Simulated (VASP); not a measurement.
Here is a VASP 6.6.1 calculation.

INCAR

```
PREC = Accurate ; ENCUT = 400
EDIFF = 1E-8 ; ISMEAR = -1
SIGMA = 0.02 ; LREAL = F
LASPH = T ; NELM = 120
ALGO = Normal ; ISIF = 2
LWAVE = F ; LCHARG = F
LEFG = T ; NBANDS = 16
GGA_COMPAT = F
```

KPOINTS

```
Automatic mesh
0
Gamma
  8 8 8
```

POSCAR

```
AgCl
1.0
    0.0000000000      2.7176870000      2.7731500000
    2.7176870000      0.0000000000      2.7731500000
    2.7176870000      2.7176870000      0.0000000000
Ag Cl
1 1
Direct
    0.5000000000      0.5000000000      0.5000000000
    0.0000000000      0.0000000000      0.0000000000
```

Potentials or basis: VASP PAW LDA potentials, release 64 (Ag, Cl).

Command:

```sh
$ cat potpaw_LDA.64/Ag/POTCAR potpaw_LDA.64/Cl/POTCAR > POTCAR
$ mpirun -np 1 vasp_std > vasp.out
```

**Question.** What does it give for the pressure?

**Answer.** -4.0 GPa.

**Question.** Estimate the band gap on the k mesh.

**Answer.** 0.58 eV (least direct gap 3.07 eV).

Electric field gradients, principal values (V/Å²):
```tsv
atom	least	middle	greatest (by size)
1 Ag	-6.422	-6.423	12.845
2 Cl	5.044	5.046	-10.090
```

Caveat: the cell differs from its parent crystal (equal xx and yy strain of -2 %); the cell stands under tension; semilocal functionals underestimate gaps, and a narrow one can read as zero; without QUAD_EFG the Cq values of the log hold for a quadrupole moment of 1 mb, not for the nuclei. A k mesh can miss the band edges.

Time and hardware: the VASP run behind this (2 atoms in its input) needed 28 s of wall time on one MPI rank of Intel Xeon Platinum 8259CL (Skylake/Cascade Lake). The host was shared with other jobs.
